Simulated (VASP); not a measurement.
Input of a VASP 6.6.1 run:

INCAR

```
SYSTEM = ZrSeS
PREC = Accurate ; ENCUT = 500
EDIFF = 1E-6 ; ISMEAR = 0
SIGMA = 0.01 ; LREAL = .False.
LASPH = .True. ; NELM = 120
ALGO = Normal ; ISIF = 2
LWAVE = .False. ; LCHARG = .False.
GGA = CA ; NBANDS = 19
GGA_COMPAT = .False.
```

KPOINTS

```
Automatic mesh
0
Gamma
  5 5 3
  0 0 0
```

Contents of POSCAR:

```
ZrSeS
1.0
    3.7500240000      0.0000000000      0.0000000000
   -1.8750120000      3.2476160000      0.0000000000
    0.0000000000      0.0000000000      6.2348210000
Zr Se S
1 1 1
Direct
    0.6666666667      0.3333333333      0.0125100000
    0.3333333333      0.6666666667      0.7533780000
    0.0000000000      0.0000000000      0.2341120000
```

Potentials or basis: VASP PAW LDA potentials, release 64 (Zr_sv, Se, S).

Launch:

```bash
$ cat potpaw_LDA.64/Zr_sv/POTCAR potpaw_LDA.64/Se/POTCAR potpaw_LDA.64/S/POTCAR > POTCAR
$ mpirun -np 1 vasp_std > vasp.out
```

Predict the pressure.

-4.1 GPa.

What does it give for the band gap on the k mesh?

0.63 eV, indirect (least direct gap 1.14 eV).

Predict the largest force.

0.322 eV/Å.

Forces in eV/Å, atoms in the order of the input:
```
Zr   0.000  0.000  0.069
Se   0.000  0.000  0.253
S    0.000  0.000 -0.322
```

A k mesh can miss the band edges. A hybrid or GW would open this gap; LDA tends to underestimate it.

Run time: the LDA single point behind this (3 atoms in its input) took 6.3 s of wall time on one MPI rank of Intel Xeon 6975P-C (Granite Rapids). The host was shared with other jobs, which can slow a run.
